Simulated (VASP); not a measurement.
Set up this calculation in VASP 6.6.1, as the native input.

| Property | Result |
| --- | --- |
| Task | single point |
| Functional | PBE |
| Potentials or basis | VASP PAW PBE potentials, release 64 (Cu_sv_GW, O) |
| Cutoff | 820 eV |
| k mesh | 14 × 14 × 14 |
| Occupations | gaussian, width 0.15 eV |
| Spin | no spin polarisation |
| Dipole correction | no |
| Further INCAR settings | ALGO = Normal; EDIFF = 1e-06; NBANDS = 42 |

The structure of Cu3O2 lies in POSCAR:

```
Cu3O2
1.0
   -1.9723500000      1.9723500000      3.6707248177
    1.9723500000     -1.9723500000      3.6707248177
    1.9723500000      1.9723500000     -3.6707248177
Cu O
3 2
Direct
    0.2500000000      0.7500000000      0.5000000000
    0.7500000000      0.2500000000      0.5000000000
    0.0000000000      0.0000000000      0.0000000000
    0.0000000000      0.5000000000      0.5000000000
    0.5000000000      0.0000000000      0.5000000000
```

One way to write it, as run:

INCAR

```
PREC = Accurate ; ENCUT = 820
EDIFF = 1E-6 ; ISMEAR = 0
SIGMA = 0.15 ; LREAL = False
LASPH = True ; NELM = 120
ALGO = Normal ; ISIF = 2
LWAVE = False ; LCHARG = False
GGA = PE ; NBANDS = 42
GGA_COMPAT = False
```

KPOINTS

```
regular mesh
0
Gamma
  14 14 14
```

Potentials or basis: VASP PAW PBE potentials, release 64 (Cu_sv_GW, O).

Command:

```sh
$ cat potpaw_PBE.64/Cu_sv_GW/POTCAR potpaw_PBE.64/O/POTCAR > POTCAR
$ mpirun -np 1 vasp_std > vasp.out
```

Results of the run:

```
Pressure               : 5.5 GPa
Band gap on the k mesh : zero (an odd number of electrons rules out a gap without spin polarisation)
```

Caveat: the cell stands under pressure.

Wall time 34 min on 1 thread of Intel(R) Xeon(R) Platinum 8488C (Sapphire Rapids), with other jobs on the host, peak memory 1.1 GiB.
